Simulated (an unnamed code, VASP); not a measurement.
# One calculation of Co, two programs

Contents of INCAR:

```
SYSTEM = Co
ALGO = Normal ; EDIFF = 1E-6
ENCUT = 520 ; ISIF = 2
ISMEAR = -1 ; ISPIN = 2
LASPH = .True. ; LCHARG = .True.
LELF = .True. ; LMAXMIX = 4
LORBIT = 11 ; LREAL = .False.
LVHAR = .True. ; LWAVE = .False.
MAGMOM = 1.558 1.558 ; NBANDS = 20
NELM = 150 ; PREC = Accurate
SIGMA = 0.1
```

File KPOINTS:

```
k-points
0
Gamma
  15 15 8
  0 0 0
```

The input POSCAR:

```
Co
1.0
    2.4273810165      0.0000000000      0.0000000000
   -1.2136905082      2.1021736250      0.0000000000
    0.0000000000      0.0000000000      3.9230481332
Co
2
Direct
    0.3333333333      0.6666666667      0.2500000000
    0.6666666667      0.3333333333      0.7500000000
```

Input for the unnamed code:

```yaml
crystal:
  lattice:
    - [2.4273810165, 0.0, 0.0]
    - [-1.2136905082, 2.102173625, 0.0]
    - [0.0, 0.0, 3.9230481332]
  atoms:
    - { symbol: Co, position: [0.3333333333, 0.6666666667, 0.25], spin: 1.558 }
    - { symbol: Co, position: [0.6666666667, 0.3333333333, 0.75], spin: 1.558 }
hamiltonian:
  xc: lda
  pseudopotentials:
    kind: paw
    paw:
      Co: "pseudopotentials/Co.paw"
basis:
  ecutwfc: 420
  fft_grid_basis: typed
kpoints:
  mp_grid: { grid: [15, 15, 8], shift: [0, 0, 0] }
magnetization:
  spin_polarized: true
scf:
  occupations: { method: fermi_dirac, width: 0.1 }
  lower_state_search: "off"
output:
  stress: true
  write_density: true
  write_potential: true
  elf: true
  volumetric_format: npy
```

Alike in both runs: task single point; functional LDA; k mesh 15 × 15 × 8; occupations fermi-dirac, width 0.1 eV; collinear spin.

|  | VASP | unnamed code |
| --- | --- | --- |
| version | VASP 6.6.1 | unnamed code |
| potentials or method | VASP PAW LDA potentials, release 64 (Co), cutoff 520 eV | plane waves (420 eV) with PAW, scalar-relativistic |
| valence electrons in the cell | 18 | 34 |

The unnamed code gave:

| Quantity | Value |
| --- | --- |
| pressure (GPa) | -0.1 |
| traceless stress, the component that is largest in VASP (GPa) | -0.47 |
| net moment per atom (μB) | 1.49 |
| size of the moment on the site where the two differ most (μB) | 1.53 |

Question: Estimate VASP's values.

Answer: Pressure (GPa): -1.6; traceless stress, the component that is largest in VASP (GPa): -0.65; net moment per atom (μB): 1.43; size of the moment on the site where the two differ most (μB): 1.43.

LDA's correlation is that of Perdew and Zunger in VASP and of Perdew and Wang (1992) in the unnamed code. Site moments also hang on the region over which each program counts them. VASP's potentials hold 18 valence electrons a cell and the unnamed code's 34, so a difference there can come from the potentials and not from the codes.

Time and hardware:

- unnamed code: 8.5 s of wall time on 2 threads of an Arm Neoverse V1, started by `dft run input.yaml --threads 2 --pin off --max-ram 5120MiB --backend cpu --events-out ev --progress --plain --runs-dir out`.

Each time is that of a single run on a host shared with other jobs, which can slow it. A time includes anything else that the run computed. The unnamed code was a development build.
